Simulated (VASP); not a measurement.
The system is Sc2Au.

```xyz
3
Lattice="0.0000 3.1343 3.1343 3.1343 0.0000 3.1343 3.1343 3.1343 0.0000" Properties=species:S:1:pos:R:3 pbc="T T T"
Au    0.0000    0.0000    0.0000
Sc    1.5671    1.5671    1.5671
Sc    4.7014    4.7014    4.7014
```

```yaml
Program: VASP 6.6.1
Task: relaxation of cell and atoms
Functional: PBEsol
Potentials_or_basis: VASP PAW PBE potentials, release 64 (Au, Sc_sv)
Cutoff: 500 eV
k_mesh: 9 × 9 × 9
Occupations: fermi-dirac, width 0.0585 eV
Spin: no spin polarisation
```

At the start: pressure 12.4 GPa; volume 20.53 Å³/atom.

How do energy, volume and symmetry change on relaxing?

Over 3 steps the energy falls by 89.1 meV/atom and the volume is 23.10 Å³/atom (+12.5 %); space group Fm-3m (No. 225, to 0.1 Å) before and after.

The path:
| step | energy change (eV) | largest force (eV/Å) | pressure (GPa) | volume (Å³) |
| --- | --- | --- | --- | --- |
| 1 | 0.0000 | 0.0000 | 12.42 | 61.58 |
| 2 | -0.0834 | 0.0000 | -7.00 | 76.87 |
| 3 | -0.2673 | 0.0000 | -0.12 | 69.30 |

Final structure:
```
Au Sc
1.0
     0.00000    3.26018    3.26018
     3.26018    0.00000    3.26018
     3.26018    3.26018    0.00000
Au Sc
1 2
Cartesian
  0.0000 0.0000 0.0000
  1.6301 1.6301 1.6301
  4.8903 4.8903 4.8903
```

Caveat: the PAW data sets were made with another functional, which shifts forces and pressure a little.

Timing: the PBEsol cell relaxation behind this (3 atoms in its input) needed 1.9 min of wall time on one MPI rank of AMD EPYC 7R43 (Zen 3). Launch command: `mpirun -np 1 vasp_std > vasp.out`. The host was shared with other jobs.
